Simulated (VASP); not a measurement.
GdHAu2:

```
Gd H Au
1.0
     3.87143    0.00000    0.00000
     0.00000    3.87143    0.00000
     0.00000    0.00000    6.05284
Gd H Au
1 1 2
Direct
  0.00000 0.00000 0.00000
  0.50000 0.50000 0.50000
  0.50000 0.50000 0.82573
  0.50000 0.50000 0.17427
```

| Quantity | Value |
| --- | --- |
| Program | VASP 6.6.1 |
| Task | relaxation of cell and atoms |
| Functional | PBE |
| Potentials or basis | VASP PAW PBE potentials, release 64 (Gd, H, Au) |
| Cutoff | 600 eV |
| k mesh | 4 × 4 × 4 |
| Occupations | gaussian, width 0.1 eV |
| Spin | collinear spin, ferromagnetic start |
| Starting moments | [7.0, 0.0, 0.0, 0.0] μB |

At the start: pressure 23.2 GPa; volume 22.68 Å³/atom.

How do energy, volume and symmetry change on relaxing?

Over 16 steps the energy falls by 898.2 meV/atom and the volume is 22.74 Å³/atom (+0.2 %); space group P4/mmm (No. 123, to 0.05 Å); moment 6.96 μB per cell.

The path:
| step | energy change (eV) | largest force (eV/Å) | pressure (GPa) | volume (Å³) |
| --- | --- | --- | --- | --- |
| 1 | 0.0000 | 16.7780 | 23.15 | 90.72 |
| 2 | -0.4965 | 2.6906 | 6.03 | 137.80 |
| 3 | -0.9182 | 2.4633 | -5.56 | 132.79 |
| 4 | -1.4948 | 2.0103 | -6.33 | 127.08 |
| 5 | -3.0102 | 0.8793 | -3.75 | 108.27 |
| 6 | -3.4898 | 0.0137 | -3.78 | 99.34 |
| 7 | -3.4554 | 1.3664 | 0.08 | 94.99 |
| 8 | -3.5147 | 0.2762 | -2.81 | 97.91 |
| 9 | -3.5168 | 0.4498 | -2.32 | 97.29 |
| 10 | -3.5169 | 0.4105 | -2.44 | 97.42 |
| 11 | -3.5675 | 0.2734 | -0.39 | 93.29 |
| 12 | -3.5707 | 0.2193 | 0.35 | 92.02 |
| 13 | -3.5825 | 0.0726 | 0.19 | 91.72 |
| 14 | -3.5904 | 0.1820 | 0.00 | 90.85 |
| 15 | -3.5910 | 0.1512 | 0.00 | 91.01 |
| 16 | -3.5928 | 0.0135 | -0.03 | 90.94 |

Final structure:
```
CELL_PARAMETERS angstrom
3.75086 0.00000 0.00000
0.00000 3.75086 0.00000
0.00000 0.00000 6.46406
ATOMIC_POSITIONS crystal
Gd 0.00000 0.00000 0.00000
H 0.50000 0.50000 0.50000
Au 0.50000 0.50000 0.77208
Au 0.50000 0.50000 0.22792
```

Caveat: the k points lie up to 0.42 Å⁻¹ apart in the final cell; the electronic state changed during the relaxation; without U or exact exchange the f levels are misplaced, which can close gaps and shift moments and volumes.

Timing: the PBE cell relaxation behind this (4 atoms in its input) took 79 min of wall time on one MPI rank of Intel Xeon Platinum 8259CL (Skylake/Cascade Lake). The command was `mpirun -np 1 vasp_std > vasp.out`. The host was shared, so the time is rough.
